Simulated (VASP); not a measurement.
# Rb3Ba (I4/mmm) in VASP: a series of runs

Runs on Rb3Ba. Level: PBE. Tasks: single point.

Program: VASP 6.6.1. These are calculated values, not measurements. Logs are shortened: lines on timing, memory, paths and dates and some standing lists are left out, and cuts for length are marked.

### Step 1. The cell of the first run

Symmetry: I4/mmm, No. 139, tetragonal system. The conventional cell has a = 6.743 Å, b = 6.743 Å, c = 14.743 Å, α = 90.00°, β = 90.00°, γ = 90.00°.

### Step 2. Single point, PBE

Contents of INCAR:

```
ALGO     = Normal         # electronic algorithm
EDIFF    = 1E-6           # SCF threshold, eV
ENCUT    = 500            # plane-wave cutoff, eV
GGA      = PE             # functional
GGA_COMPAT= F            
ISIF     = 2              # what is computed and relaxed
ISMEAR   = 0              # smearing method
LASPH    = T              # aspherical terms in the spheres
LCHARG   = F              # write CHGCAR
LREAL    = F              # projectors in reciprocal space
LWAVE    = F              # write WAVECAR
NBANDS   = 26             # bands
NELM     = 120            # most SCF steps
PREC     = Accurate       # precision mode
SIGMA    = 0.04           # smearing width, eV
```

Contents of KPOINTS:

```
k-points
0
Gamma
  1 1 1
```

Contents of POSCAR:

```
Rb3Ba
1.0
   -3.3714590000      3.3714590000      7.3713480000
    3.3714590000     -3.3714590000      7.3713480000
    3.3714590000      3.3714590000     -7.3713480000
Rb Ba
3 1
Direct
    0.7500000000      0.2500000000      0.5000000000
    0.2500000000      0.7500000000      0.5000000000
    0.5000000000      0.5000000000      0.0000000000
    0.0000000000      0.0000000000      0.0000000000
```

Potentials or basis: VASP PAW PBE potentials, release 64 (Rb_sv, Ba_sv).

Launch:

```console
cat potpaw_PBE.64/Rb_sv/POTCAR potpaw_PBE.64/Ba_sv/POTCAR > POTCAR
mpirun -np 1 vasp_gam > vasp.out
```

OUTCAR:

```text
EDIFF = 1E-6
   ENCUT = 500
   GGA = PE
   ISIF = 2
   ISMEAR = 0
   LASPH = T
   LREAL = F
   NELM = 120
   PREC = Accurate

 ion  position               nearest neighbor table
   1  0.750  0.250  0.500-   2 4.77   2 4.77   2 4.77   2 4.77   4 5.00   3 5.00   4 5.00   3 5.00
                             3 5.00   3 5.00   4 5.00   4 5.00
   2  0.250  0.750  0.500-   1 4.77   1 4.77   1 4.77   1 4.77   4 5.00   3 5.00   4 5.00   3 5.00
                             4 5.00   4 5.00   3 5.00   3 5.00
   3  0.500  0.500  0.000-   4 4.77   4 4.77   4 4.77   4 4.77   2 5.00   1 5.00   2 5.00   1 5.00
                             2 5.00   2 5.00   1 5.00   1 5.00
   4  0.000  0.000  0.000-   3 4.77   3 4.77   3 4.77   3 4.77   2 5.00   1 5.00   2 5.00   1 5.00
                             1 5.00   1 5.00   2 5.00   2 5.00

  LATTYP: Found a body centered tetragonal cell.
 ALAT       =     6.7429180000
 C/A-ratio  =     2.1863970465

  Lattice vectors:

 A1 = (  -3.3714590000,   3.3714590000,   7.3713480000)
 A2 = (   3.3714590000,  -3.3714590000,   7.3713480000)
 A3 = (   3.3714590000,   3.3714590000,  -7.3713480000)

Analysis of symmetry for initial positions (statically):
=====================================================================
 Subroutine PRICEL returns:
 Original cell was already a primitive cell.

 Routine SETGRP: Setting up the symmetry group for a
 body centered tetragonal supercell.

 Subroutine GETGRP returns: Found 16 space group operations
 (whereof 16 operations were pure point group operations)
 out of a pool of 16 trial point group operations.

The static configuration has the point symmetry D_4h.

Analysis of symmetry for dynamics (positions and initial velocities):
=====================================================================
 Subroutine PRICEL returns:
 Original cell was already a primitive cell.

 Routine SETGRP: Setting up the symmetry group for a
 body centered tetragonal supercell.

 Subroutine GETGRP returns: Found 16 space group operations
 (whereof 16 operations were pure point group operations)
 out of a pool of 16 trial point group operations.

The dynamic configuration has the point symmetry D_4h.

 Subroutine INISYM returns: Found 16 space group operations
 (whereof 16 operations are pure point group operations),
 and found     1 'primitive' translations

----------------------------------------------------------------------------------------

                                     Primitive cell

  volume of cell :     335.1527

  direct lattice vectors                    reciprocal lattice vectors
    -3.371459000  3.371459000  7.371348000     0.000000000  0.148303746  0.067830199
     3.371459000 -3.371459000  7.371348000     0.148303746  0.000000000  0.067830199
     3.371459000  3.371459000 -7.371348000     0.148303746  0.148303746  0.000000000

  length of vectors
     8.778965937  8.778965937  8.778965937     0.163079542  0.163079542  0.209733169

  position of ions in fractional coordinates (direct lattice)
     0.750000000  0.250000000  0.500000000
     0.250000000  0.750000000  0.500000000
     0.500000000  0.500000000  0.000000000
     0.000000000  0.000000000  0.000000000

  ion indices of the primitive-cell ions
   primitive index   ion index
                 1           1
                 2           2
                 3           3
                 4           4

----------------------------------------------------------------------------------------

 KPOINTS: k-points

Automatic generation of k-mesh.
 Grid dimensions read from file:
 generate k-points for:    1    1    1

 Generating k-lattice:

  Cartesian coordinates                     Fractional coordinates (reciprocal lattice)
     0.000000000  0.148303746  0.067830199     1.000000000  0.000000000  0.000000000
     0.148303746  0.000000000  0.067830199     0.000000000  1.000000000  0.000000000
     0.148303746  0.148303746  0.000000000     0.000000000  0.000000000  1.000000000

  Length of vectors
     0.163079542  0.163079542  0.209733169

  Shift w.r.t. Gamma in fractional coordinates (k-lattice)
     0.000000000  0.000000000  0.000000000

 Subroutine IBZKPT returns following result:
 ===========================================

 Found      1 irreducible k-points:

 Following reciprocal coordinates:
            Coordinates               Weight
  0.000000  0.000000  0.000000      1.000000
   k-points           NKPTS =      1   k-points in BZ     NKDIM =      1   number of bands    NBANDS=     26
   number of dos      NEDOS =    301   number of ions     NIONS =      4
   total plane-waves  NPLWV = 262144
   dimension x,y,z NGX =    64 NGY =   64 NGZ =   64
   dimension x,y,z NGXF=   128 NGYF=  128 NGZF=  128
   ions per type =               3   1
   NGX,Y,Z   is equivalent  to a cutoff of  12.12, 12.12, 12.12 a.u.
   NGXF,Y,Z  is equivalent  to a cutoff of  24.24, 24.24, 24.24 a.u.
 SYSTEM =  unknown system
   PREC   = accura    normal or accurate (medium, high low for compatibility)
   ISTART =      0    job   : 0-new  1-cont  2-samecut
   ICHARG =      2    charge: 1-file 2-atom 10-const
   ISPIN  =      1    spin polarized calculation?
   LNONCOLLINEAR =      F non collinear calculations
   LSORBIT =      F    spin-orbit coupling
   LASPH  =      T    aspherical Exc in radial PAW
   ENCUT  =  500.0 eV  36.75 Ry    6.06 a.u.  16.01 16.01 16.01*2*pi/ulx,y,z
   NELM   =    120;   NELMIN=  2; NELMDL= -5     # of ELM steps
   EDIFF  = 0.1E-05   stopping-criterion for ELM
   LREAL  =      F    real-space projection
   EDIFFG = 0.1E-04   stopping-criterion for IOM
   NSW    =      0    number of steps for IOM
   IBRION =     -1    ionic relax: 0-MD 1-quasi-New 2-CG
   NFREE  =      0    steps in history (QN), initial steepest desc. (CG)
   ISIF   =      2    stress and relaxation
   ISYM   =      2    0-nonsym 1-usesym 2-fastsym
   POTIM  = 0.5000    time-step for ionic-motion
   TEBEG  =    0.0;   TEEND  =   0.0 temperature during run
   PSTRESS=    0.0 pullay stress
   NELECT =      37.0000    total number of electrons
   NUPDOWN=      -1.0000    fix difference up-down
   EMIN   =  10.00;   EMAX   =-10.00  energy-range for DOS
   EFERMI =   0.00;   METHOD = LEGACY
   ISMEAR =     0;   SIGMA  =   0.04  broadening in eV -4-tet -1-fermi 0-gaus
   EFERMI_NEDOS =   21; number of points for ismear=-14 and -15
   IALGO  =     38    algorithm
   IMIX   =      4    mixing-type and parameters
     AMIX     =   0.40;   BMIX     =  1.00
     AMIX_MAG =   1.60;   BMIX_MAG =  1.00
  volume/ion in A,a.u.               =      83.79       565.43
  Fermi-wavevector in a.u.,A,eV,Ry     =   0.785346  1.484089  8.391648  0.616769
  Thomas-Fermi vector in A             =   1.889664
   LORBIT       =      0    0 simple, 1 ext, 2 COOP (PROOUT), +10 PAW based schemes
   GGA     = PE    functional components
   LHFCALC =     F    Hartree Fock is set to
   AEXX    =    0.0000 exact exchange contribution
   IVDW    =     0    specifies the selected vdW correction
   LEPSILON=     F    determine dielectric tensor
   LRPA    =     F    only Hartree local field effects (RPA)
 non-spin polarized calculation
 Gauss-broadening in eV      SIGMA  =   0.04
  energy-cutoff  :      500.00
  volume of cell :      335.15
 maximum number of plane-waves:      4258
 NGX is ok and might be reduce to    64

 number of electron      36.9999999 magnetization

 Free energy of the ion-electron system (eV)
  ---------------------------------------------------
  ext. energy  EPLUGINS =         0.00000000
  ---------------------------------------------------
  free energy    TOTEN  =        -4.59595612 eV

  energy without entropy =       -4.57338854  energy(sigma->0) =       -4.58467233

 E-fermi :   1.0116     XC(G=0):  -5.8034

 val. band max:        0.4090958235   @ k =   0.0000   0.0000   0.0000
 cond. band min:       1.0116398181   @ k =   0.0000   0.0000   0.0000
 fundamental gap:      0.6025439946
 Fermi energy:         1.0116398181

 k-point     1 :       0.0000    0.0000    0.0000
  band No.  band energies     occupation
      1     -28.8928      2.00000
      2     -28.6755      2.00000
      3     -28.6698      2.00000
      4     -28.1858      2.00000
      5     -14.1859      2.00000
      6     -13.9932      2.00000
[... 18 lines left out ...]
     25       2.2006      0.00000
     26       2.2006      0.00000

------------------------ aborting loop because EDIFF is reached ----------------------------------------

  FORCE on cell =-STRESS in cart. coord.  units (eV):
  Direction    XX          YY          ZZ          XY          YZ          ZX
  --------------------------------------------------------------------------------------
  -------------------------------------------------------------------------------------
  Total       -4.5180319     -4.5180319      0.3548064      0.0000000     -0.0000000      0.0000000
  in kB      -21.5981824    -21.5981824      1.6961308      0.0000000     -0.0000000      0.0000000
  external PRESSURE =     -13.8334113 kB  Pullay stress =       0.0000000 kB

 VOLUME and BASIS-vectors are now :
 -----------------------------------------------------------------------------
  energy-cutoff  :      500.00
  volume of cell :      335.15
      direct lattice vectors                 reciprocal lattice vectors
    -3.371459000  3.371459000  7.371348000     0.000000000  0.148303746  0.067830199
     3.371459000 -3.371459000  7.371348000     0.148303746  0.000000000  0.067830199
     3.371459000  3.371459000 -7.371348000     0.148303746  0.148303746  0.000000000

 POSITION                                       TOTAL-FORCE (eV/Angst)
 -----------------------------------------------------------------------------------
     -0.00000      3.37146      3.68567        -0.000000      0.000000     -0.000000
      3.37146     -0.00000      3.68567         0.000000     -0.000000      0.000000
      0.00000      0.00000      7.37135         0.000000      0.000000     -0.000000
      0.00000      0.00000      0.00000         0.000000      0.000000     -0.000000
 -----------------------------------------------------------------------------------
    total drift:                               -0.000000     -0.000000     -0.000000

  FREE ENERGIE OF THE ION-ELECTRON SYSTEM (eV)
  ---------------------------------------------------
  free  energy   TOTEN  =        -4.5959561237 eV

  energy  without entropy=       -4.5733885403  energy(sigma->0) =       -4.58467233
```

Run time: 23 s. Hardware: 1 thread of Intel Xeon 8481C, shared host; peak memory 0.52 GiB.

Results:

```yaml
Free_energy: -4.5960 eV
Pressure: -1.4 GPa
Band_gap_on_the_k_mesh: zero (an odd number of electrons rules out a gap without spin polarisation)
```

Caveat: the k points lie up to 1.02 Å⁻¹ apart, too coarse for converged energies and pressures of a metal; spin-orbit coupling is left out, which moves the levels of the heavy elements.

[end of part 1 of 2]

The gap in the log of VASP goes by the Fermi energy; the results here count the filled bands.